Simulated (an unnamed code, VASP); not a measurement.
**AlCu: VASP beside the unnamed code**

```
Al Cu
1.0
     2.99751    0.00000    0.00000
     0.00000    2.99751    0.00000
     0.00000    0.00000    2.99751
Al Cu
1 1
Direct
  0.00000 0.00000 0.00000
  0.49166 0.50000 0.50000
```

Change from the starting cell: all Cu atoms moved +0.025 Å, as atom 2 towards its neighbour atom 2 (Cu) at 2.998 Å.

Alike in both runs: task single point; functional r2SCAN; k mesh 16 × 16 × 16; occupations gaussian, width 0.15 eV; no spin polarisation.

|  | VASP | unnamed code |
| --- | --- | --- |
| version | VASP 6.6.1 | unnamed code |
| potentials or method | VASP PAW PBE potentials, release 64 (Al, Cu) | scalar-relativistic, plane waves, PAW |
| plane-wave cutoff (eV) | 520 | 500 |
| valence electrons in the cell | 14 | 22 |

|  | VASP | unnamed code | unnamed code less VASP |
| --- | --- | --- | --- |
| gap on the k mesh at the Fermi level (eV) | none | none | - |
| pressure (GPa) | -4.8 | -4.9 | -0.05 |
| rms of the force components (eV/Å) | 0.060 | 0.058 | -0.0020 |

VASP's potentials were made for PBE, not for r2SCAN. Atom by atom the forces differ by 0.002 eV/Å (rms over components). A gap of «none» marks a metal or a gap that the smearing closes. With one functional, cell and mesh, what is left measures potentials, basis and numerics. VASP's potentials hold 14 valence electrons a cell and the unnamed code's 22, so a difference there can come from the potentials and not from the codes.

Cost of the runs:

|  | VASP | unnamed code |
| --- | --- | --- |
| wall time | not given | 24 s |
| run on | 1 core | 1 thread |
| processor | Intel Xeon 8259CL | Intel Xeon at 2.7 GHz |
| launch command | `mpirun -np 1 vasp_std > vasp.out` | `dft run input.yaml --threads 1 --pin off --max-ram 2560MiB --backend cpu --events-out ev --progress --plain --runs-dir out` |

Each time is that of a single run on a host shared with other jobs, which can slow it. A time includes anything else that the run computed. The unnamed code was a development build.
